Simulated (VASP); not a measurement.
# GaN (P6_3/mmc) in VASP: relaxation of cell and atoms with PBE

Aim: the relaxation of cell and atoms of GaN with PBE.

Program: VASP 6.6.1. These are calculated values, not measurements. Logs are shortened: lines on timing, memory, paths and dates and some standing lists are left out, and cuts for length are marked.

### 1 The cell of the first run

Symmetry: P6_3/mmc, No. 194, hexagonal system. The conventional cell has a = 3.013 Å, b = 3.013 Å, c = 10.019 Å, α = 90.00°, β = 90.00°, γ = 120.00°. Ga (site symmetry 3m) has 6 N at 2.13 to 2.16 Å and 1 Ga at 2.55 Å within 2.8 Å. Within 3.1 Å of N (site symmetry -6m2) lie 6 Ga at 2.16 Å and 12 N at 3.01 to 3.05 Å. N (site symmetry -3m) has 6 Ga at 2.13 Å within 2.8 Å.

### 2 Relaxation of cell and atoms, PBE

INCAR reads:

```
SYSTEM = GaN
PREC     = Accurate       ! precision mode
ENCUT    = 600            ! plane-wave cutoff, eV
EDIFF    = 1E-6           ! SCF threshold, eV
ISMEAR   = 0              ! smearing method
SIGMA    = 0.02           ! smearing width, eV
LREAL    = .False.        ! projectors in reciprocal space
LASPH    = .True.         ! aspherical terms in the spheres
NELM     = 60             ! most SCF steps
ALGO     = Normal         ! electronic algorithm
ISIF     = 3              ! what is computed and relaxed
LWAVE    = .False.        ! write WAVECAR
LCHARG   = .False.        ! write CHGCAR
GGA      = PE             ! functional
IBRION   = 2              ! ionic algorithm
NSW      = 100            ! ionic steps
EDIFFG   = -0.01          ! ionic threshold
```

KPOINTS reads:

```
Automatic mesh
0
Gamma
  12 12 4
  0 0 0
```

POSCAR reads:

```
GaN
1.0
    3.0132955797      0.0000000000      0.0000000000
   -1.5066477899      2.6095905211      0.0000000000
    0.0000000000      0.0000000000     10.0192152906
Ga N
4 4
Direct
    0.3333333333      0.6666666667      0.8771226274
    0.6666666667      0.3333333333      0.1228773726
    0.6666666667      0.3333333333      0.3771226274
    0.3333333333      0.6666666667      0.6228773726
    0.6666666667      0.3333333333      0.7500000000
    0.0000000000      0.0000000000      0.0000000000
    0.3333333333      0.6666666667      0.2500000000
    0.0000000000      0.0000000000      0.5000000000
```

Potentials or basis: VASP PAW PBE potentials, release 64 (Ga_d, N).

On the command line:

```
$ cat potpaw_PBE.64/Ga_d/POTCAR potpaw_PBE.64/N/POTCAR > POTCAR
$ mpirun -np 1 vasp_std > vasp.out
```

OUTCAR:

```text
SYSTEM = GaN
   PREC = Accurate
   ENCUT = 600
   EDIFF = 1E-6
   ISMEAR = 0
   LREAL = .False.
   LASPH = .True.
   NELM = 60
   ISIF = 3
   GGA = PE
   IBRION = 2
   NSW = 100
   EDIFFG = -0.01

 ion  position               nearest neighbor table
   1  0.333  0.667  0.877-   6 2.13   6 2.13   6 2.13   5 2.16   5 2.16   5 2.16   4 2.55
   2  0.667  0.333  0.123-   6 2.13   6 2.13   6 2.13   7 2.16   7 2.16   7 2.16   3 2.55
   3  0.667  0.333  0.377-   8 2.13   8 2.13   8 2.13   7 2.16   7 2.16   7 2.16   2 2.55
   4  0.333  0.667  0.623-   8 2.13   8 2.13   8 2.13   5 2.16   5 2.16   5 2.16   1 2.55
   5  0.667  0.333  0.750-   1 2.16   4 2.16   1 2.16   4 2.16   1 2.16   4 2.16
   6  0.000  0.000  0.000-   1 2.13   2 2.13   1 2.13   2 2.13   2 2.13   1 2.13
   7  0.333  0.667  0.250-   2 2.16   3 2.16   2 2.16   3 2.16   2 2.16   3 2.16
   8  0.000  0.000  0.500-   3 2.13   4 2.13   4 2.13   3 2.13   3 2.13   4 2.13

  LATTYP: Found a hexagonal cell.
 ALAT       =     3.0132955797
 C/A-ratio  =     3.3250024850

  Lattice vectors:

 A1 = (   3.0132955797,   0.0000000000,   0.0000000000)
 A2 = (  -1.5066477899,   2.6095905211,   0.0000000000)
 A3 = (   0.0000000000,   0.0000000000,  10.0192152906)

Analysis of symmetry for initial positions (statically):
=====================================================================
 Subroutine PRICEL returns:
 Original cell was already a primitive cell.

 Routine SETGRP: Setting up the symmetry group for a
 hexagonal supercell.

 Subroutine GETGRP returns: Found 24 space group operations
 (whereof 12 operations were pure point group operations)
 out of a pool of 24 trial point group operations.

The static configuration has the point symmetry D_3d.
 The point group associated with its full space group is D_6h.

Analysis of symmetry for dynamics (positions and initial velocities):
=====================================================================
 Subroutine PRICEL returns:
 Original cell was already a primitive cell.

 Routine SETGRP: Setting up the symmetry group for a
 hexagonal supercell.

 Subroutine GETGRP returns: Found 24 space group operations
 (whereof 12 operations were pure point group operations)
 out of a pool of 24 trial point group operations.

The dynamic configuration has the point symmetry D_3d.
 The point group associated with its full space group is D_6h.

 Subroutine INISYM returns: Found 24 space group operations
 (whereof 12 operations are pure point group operations),
 and found     1 'primitive' translations

----------------------------------------------------------------------------------------

                                     Primitive cell

  volume of cell :      78.7858

  direct lattice vectors                    reciprocal lattice vectors
     3.013295580  0.000000000  0.000000000     0.331862565  0.191600941  0.000000000
    -1.506647790  2.609590521  0.000000000     0.000000000  0.383201882  0.000000000
     0.000000000  0.000000000 10.019215291     0.000000000  0.000000000  0.099808216

  length of vectors
     3.013295580  3.013295580 10.019215291     0.383201882  0.383201882  0.099808216

  position of ions in fractional coordinates (direct lattice)
     0.333333333  0.666666667  0.877122627
     0.666666667  0.333333333  0.122877373
     0.666666667  0.333333333  0.377122627
     0.333333333  0.666666667  0.622877373
     0.666666667  0.333333333  0.750000000
     0.000000000  0.000000000  0.000000000
     0.333333333  0.666666667  0.250000000
     0.000000000  0.000000000  0.500000000

  ion indices of the primitive-cell ions
   primitive index   ion index
                 1           1
                 2           2
                 3           3
                 4           4
                 5           5
                 6           6
                 7           7
                 8           8

----------------------------------------------------------------------------------------

 KPOINTS: Automatic mesh

Automatic generation of k-mesh.
 Grid dimensions read from file:
 generate k-points for:   12   12    4

 Generating k-lattice:

  Cartesian coordinates                     Fractional coordinates (reciprocal lattice)
     0.027655214  0.015966745  0.000000000     0.083333333 -0.000000000  0.000000000
     0.000000000  0.031933490  0.000000000     0.000000000  0.083333333  0.000000000
     0.000000000  0.000000000  0.024952054     0.000000000  0.000000000  0.250000000

  Length of vectors
     0.031933490  0.031933490  0.024952054

  Shift w.r.t. Gamma in fractional coordinates (k-lattice)
     0.000000000  0.000000000  0.000000000

 Subroutine IBZKPT returns following result:
 ===========================================

 Found     57 irreducible k-points:

 Following reciprocal coordinates:
            Coordinates               Weight
  0.000000  0.000000  0.000000      1.000000
  0.083333  0.000000  0.000000      6.000000
  0.166667 -0.000000  0.000000      6.000000
  0.250000  0.000000  0.000000      6.000000
  0.333333  0.000000  0.000000      6.000000
  0.416667  0.000000  0.000000      6.000000
[... 16 lines left out ...]
  0.250000  0.000000  0.250000     12.000000
  0.333333  0.000000  0.250000     12.000000
 [... further k-points ...]
   k-points           NKPTS =     57   k-points in BZ     NKDIM =     57   number of bands    NBANDS=     43
   number of dos      NEDOS =    301   number of ions     NIONS =      8
   total plane-waves  NPLWV =  46080
   dimension x,y,z NGX =    24 NGY =   24 NGZ =   80
   dimension x,y,z NGXF=    48 NGYF=   48 NGZF=  160
   ions per type =               4   4
   NGX,Y,Z   is equivalent  to a cutoff of  13.24, 13.24, 13.27 a.u.
   NGXF,Y,Z  is equivalent  to a cutoff of  26.48, 26.48, 26.55 a.u.
 SYSTEM =  GaN
   PREC   = accura    normal or accurate (medium, high low for compatibility)
   ISTART =      0    job   : 0-new  1-cont  2-samecut
   ICHARG =      2    charge: 1-file 2-atom 10-const
   ISPIN  =      1    spin polarized calculation?
   LNONCOLLINEAR =      F non collinear calculations
   LSORBIT =      F    spin-orbit coupling
   LASPH  =      T    aspherical Exc in radial PAW
   ENCUT  =  600.0 eV  44.10 Ry    6.64 a.u.   6.02  6.02 20.01*2*pi/ulx,y,z
   NELM   =     60;   NELMIN=  2; NELMDL= -5     # of ELM steps
   EDIFF  = 0.1E-05   stopping-criterion for ELM
   LREAL  =      F    real-space projection
   EDIFFG = -.1E-01   stopping-criterion for IOM
   NSW    =    100    number of steps for IOM
   IBRION =      2    ionic relax: 0-MD 1-quasi-New 2-CG
   NFREE  =      1    steps in history (QN), initial steepest desc. (CG)
   ISIF   =      3    stress and relaxation
   ISYM   =      2    0-nonsym 1-usesym 2-fastsym
   POTIM  = 0.5000    time-step for ionic-motion
   TEBEG  =    0.0;   TEEND  =   0.0 temperature during run
   PSTRESS=    0.0 pullay stress
   NELECT =      72.0000    total number of electrons
   NUPDOWN=      -1.0000    fix difference up-down
   EMIN   =  10.00;   EMAX   =-10.00  energy-range for DOS
   EFERMI =   0.00;   METHOD = LEGACY
   ISMEAR =     0;   SIGMA  =   0.02  broadening in eV -4-tet -1-fermi 0-gaus
   EFERMI_NEDOS =   21; number of points for ismear=-14 and -15
   IALGO  =     38    algorithm
   IMIX   =      4    mixing-type and parameters
     AMIX     =   0.40;   BMIX     =  1.00
     AMIX_MAG =   1.60;   BMIX_MAG =  1.00
  volume/ion in A,a.u.               =       9.85        66.46
  Fermi-wavevector in a.u.,A,eV,Ry     =   1.588680  3.002170 34.339795  2.523904
  Thomas-Fermi vector in A             =   2.687646
   LORBIT       =      0    0 simple, 1 ext, 2 COOP (PROOUT), +10 PAW based schemes
   GGA     = PE    functional components
   LHFCALC =     F    Hartree Fock is set to
   AEXX    =    0.0000 exact exchange contribution
   IVDW    =     0    specifies the selected vdW correction
   LEPSILON=     F    determine dielectric tensor
   LRPA    =     F    only Hartree local field effects (RPA)
 conjugate gradient relaxation of ions
 non-spin polarized calculation
 Gauss-broadening in eV      SIGMA  =   0.02
  energy-cutoff  :      600.00
  volume of cell :       78.79
 maximum number of plane-waves:      2670
   NGX = 13   NGY = 13   NGZ = 41

--------------------------------------- Ionic step        1  -------------------------------------------

 number of electron      71.9999995 magnetization

 Free energy of the ion-electron system (eV)
  ---------------------------------------------------
  ext. energy  EPLUGINS =         0.00000000
  ---------------------------------------------------
  free energy    TOTEN  =       -44.37667725 eV

  energy without entropy =      -44.37667725  energy(sigma->0) =      -44.37667725

------------------------ aborting loop because EDIFF is reached ----------------------------------------

  FORCE on cell =-STRESS in cart. coord.  units (eV):
  Direction    XX          YY          ZZ          XY          YZ          ZX
  --------------------------------------------------------------------------------------
  -------------------------------------------------------------------------------------
  Total        0.3223747      0.3223747      0.3714082     -0.0000000      0.0000000     -0.0000000
  in kB        6.5557701      6.5557701      7.5529098     -0.0000000      0.0000000     -0.0000000
  external PRESSURE =       6.8881500 kB  Pullay stress =       0.0000000 kB
[... 69 lines left out ...]
  energy  without entropy=      -44.3768396994  energy(sigma->0) =      -44.37683970

--------------------------------------- Ionic step        3  -------------------------------------------

 number of electron      71.9999990 magnetization

 Free energy of the ion-electron system (eV)
  ---------------------------------------------------
  ext. energy  EPLUGINS =         0.00000000
  ---------------------------------------------------
  free energy    TOTEN  =       -44.37723385 eV

  energy without entropy =      -44.37723385  energy(sigma->0) =      -44.37723385

 E-fermi :   7.5505     XC(G=0): -12.7995

 val. band max:        7.4023477289   @ k =   0.1667  -0.0000   0.0000
 cond. band min:       8.4440556550   @ k =   0.5000   0.0000   0.0000
 fundamental gap:      1.0417079261
 Fermi energy:         7.5504623674

 k-point     1 :       0.0000    0.0000    0.0000
  band No.  band energies     occupation
      1      -9.5813      2.00000
      2      -8.6951      2.00000
      3      -8.2739      2.00000
      4      -6.9693      2.00000
      5      -6.9575      2.00000
      6      -6.8579      2.00000
[... 1093 lines left out ...]
     42      15.1468      0.00000
     43      16.1856      0.00000

 [... further k-points ...]

------------------------ aborting loop because EDIFF is reached ----------------------------------------

  FORCE on cell =-STRESS in cart. coord.  units (eV):
  Direction    XX          YY          ZZ          XY          YZ          ZX
  --------------------------------------------------------------------------------------
  -------------------------------------------------------------------------------------
  Total        0.0088124      0.0088124     -0.0027429     -0.0000000      0.0000000     -0.0000000
  in kB        0.1786043      0.1786043     -0.0555910     -0.0000000      0.0000000     -0.0000000
  external PRESSURE =       0.1005392 kB  Pullay stress =       0.0000000 kB
[... 23 lines left out ...]
  FREE ENERGIE OF THE ION-ELECTRON SYSTEM (eV)
  ---------------------------------------------------
  free  energy   TOTEN  =       -44.3772338513 eV

  energy  without entropy=      -44.3772338513  energy(sigma->0) =      -44.37723385

 reached required accuracy - stopping structural energy minimisation
```

Run time: 4.6 min. Hardware: 1 thread of AMD EPYC 9R45 (Zen 5), shared host; peak memory 0.3 GiB.

What came out:

```yaml
Free_energy: -44.3772 eV
Relaxed_volume: 9.88 Å³/atom
Relaxed_cell: a = 3.017 Å, b = 3.017 Å, c = 10.032 Å, α = 90.00°, β = 90.00°, γ = 120.00°
Space_group_after_relaxing_to_0.1_Å: P6_3/mmc (No. 194)
Energy_gained_by_relaxing: 0.1 meV/atom
Ionic_steps: 3
Pressure_after_relaxing: 0.0 GPa
Largest_force_after_relaxing: 0.003 eV/Å
Band_gap_on_the_k_mesh: 1.04 eV (least direct gap 1.27 eV)
```

Forces on the atoms (eV/Å):
```
Ga   0.000  0.000 -0.003
Ga   0.000  0.000  0.003
Ga   0.000  0.000 -0.003
Ga   0.000  0.000  0.003
N    0.000  0.000  0.000
N    0.000  0.000  0.000
N    0.000  0.000  0.000
N    0.000  0.000  0.000
```

Step by step:
```
step  energy change (eV)  largest force (eV/Å)  pressure (GPa)  volume (Å³)
   1              0.0000                0.0090            0.69        78.79
   2             -0.0002                0.0021           -0.65        79.27
   3             -0.0006                0.0032            0.01        79.05
```

Final structure:
```
CELL_PARAMETERS angstrom
3.01653 0.00000 0.00000
-1.50826 2.61239 0.00000
0.00000 0.00000 10.03160
ATOMIC_POSITIONS crystal
Ga 0.33333 0.66667 0.87710
Ga 0.66667 0.33333 0.12290
Ga 0.66667 0.33333 0.37710
Ga 0.33333 0.66667 0.62290
N 0.66667 0.33333 0.75000
N 0.00000 0.00000 0.00000
N 0.33333 0.66667 0.25000
N 0.00000 0.00000 0.50000
```

Levels at points of the mesh, in eV from the valence-band top:
| k point | band 34 | band 35 | band 36 | band 37 | band 38 | band 39 |
| --- | --- | --- | --- | --- | --- | --- |
| (0.00, 0.00, 0.00) | -0.17 | -0.08 | -0.08 | 1.49 | 4.16 | 4.32 |
| (0.50, 0.00, 0.00) | -1.50 | -0.84 | -0.23 | 1.04 | 2.51 | 4.84 |
| (0.00, 0.00, 0.50) | -0.12 | -0.12 | -0.12 | 2.86 | 2.86 | 4.55 |
| (0.50, 0.00, 0.50) | -1.99 | -0.71 | -0.71 | 2.20 | 2.20 | 4.53 |

A k mesh can miss the band edges.
